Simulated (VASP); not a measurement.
Wanted: the native input for a VASP 6.6.1 run.

| Item | Value |
| --- | --- |
| Task | single point |
| Functional | r2SCAN |
| Potentials or basis | VASP PAW PBE potentials, release 64 (Be, S) |
| Cutoff | 520 eV |
| k mesh | 10 × 10 × 10 |
| Occupations | gaussian, width 0.01 eV |
| Spin | no spin polarisation |
| Dipole correction | no |
| Further INCAR settings | ALGO = Normal; EDIFF = 1e-06; NBANDS = 11 |

BeS:

```
CELL_PARAMETERS angstrom
-0.08762 2.44406 2.44406
2.44406 -0.08762 2.44406
2.44406 2.44406 -0.08762
ATOMIC_POSITIONS crystal
Be 0.99855 0.99855 0.99855
S 0.25145 0.25145 0.25145
```

This cell differs from its parent crystal: epitaxial 111 strain +4.0%.

One way to write it, as run:

POSCAR

```
BeS
1.0
   -0.0876173026      2.4440611748      2.4440611748
    2.4440611748     -0.0876173026      2.4440611748
    2.4440611748      2.4440611748     -0.0876173026
Be S
1 1
Direct
   -0.0014494791     -0.0014494791     -0.0014494791
    0.2514494791      0.2514494791      0.2514494791
```

INCAR.step1

```
SYSTEM = BeS
PREC     = Accurate       ! precision mode
ENCUT    = 520            ! plane-wave cutoff, eV
ISMEAR   = 0              ! smearing method
SIGMA    = 0.01           ! smearing width, eV
LREAL    = .FALSE.        ! projectors in reciprocal space
LASPH    = .TRUE.         ! aspherical terms in the spheres
NELM     = 60             ! most SCF steps
NBANDS   = 11             ! bands
GGA      = PE             ! functional
ALGO     = Normal         ! electronic algorithm
EDIFF    = 1E-4           ! SCF threshold, eV
LWAVE    = .TRUE.         ! write WAVECAR
LCHARG   = .FALSE.        ! write CHGCAR
```

INCAR.step2

```
SYSTEM = BeS
PREC     = Accurate       ! precision mode
ENCUT    = 520            ! plane-wave cutoff, eV
EDIFF    = 1E-6           ! SCF threshold, eV
ISMEAR   = 0              ! smearing method
SIGMA    = 0.01           ! smearing width, eV
LREAL    = .FALSE.        ! projectors in reciprocal space
LASPH    = .TRUE.         ! aspherical terms in the spheres
NELM     = 60             ! most SCF steps
ALGO     = Normal         ! electronic algorithm
ISIF     = 2              ! what is computed and relaxed
LWAVE    = .FALSE.        ! write WAVECAR
LCHARG   = .FALSE.        ! write CHGCAR
METAGGA  = R2SCAN         ! meta-GGA
LMIXTAU  = .TRUE.       
NBANDS   = 11             ! bands
ISTART   = 1
```

KPOINTS

```
regular mesh
0
G
  10 10 10
  0 0 0
```

Potentials or basis: VASP PAW PBE potentials, release 64 (Be, S).

Command:

```console
$ cat potpaw_PBE.64/Be/POTCAR potpaw_PBE.64/S/POTCAR > POTCAR
$ cp INCAR.step1 INCAR
$ mpirun -np 1 vasp_std > vasp.out
$ cp INCAR.step2 INCAR
$ mpirun -np 1 vasp_std > vasp.out
```

Results of the run:

```yaml
Pressure: -5.2 GPa
Largest_force: 0.003 eV/Å
Band_gap_on_the_k_mesh: 3.49 eV (least direct gap 5.52 eV)
```

Caveat: the cell differs from its parent crystal (epitaxial 111 strain +4.0%); the cell stands under tension; the PAW data sets were made with another functional, which shifts forces and pressure a little.

Wall time 81 s on 1 thread of Intel(R) Xeon(R) 6975P-C (Granite Rapids), on a shared host, peak memory 0.17 GiB.
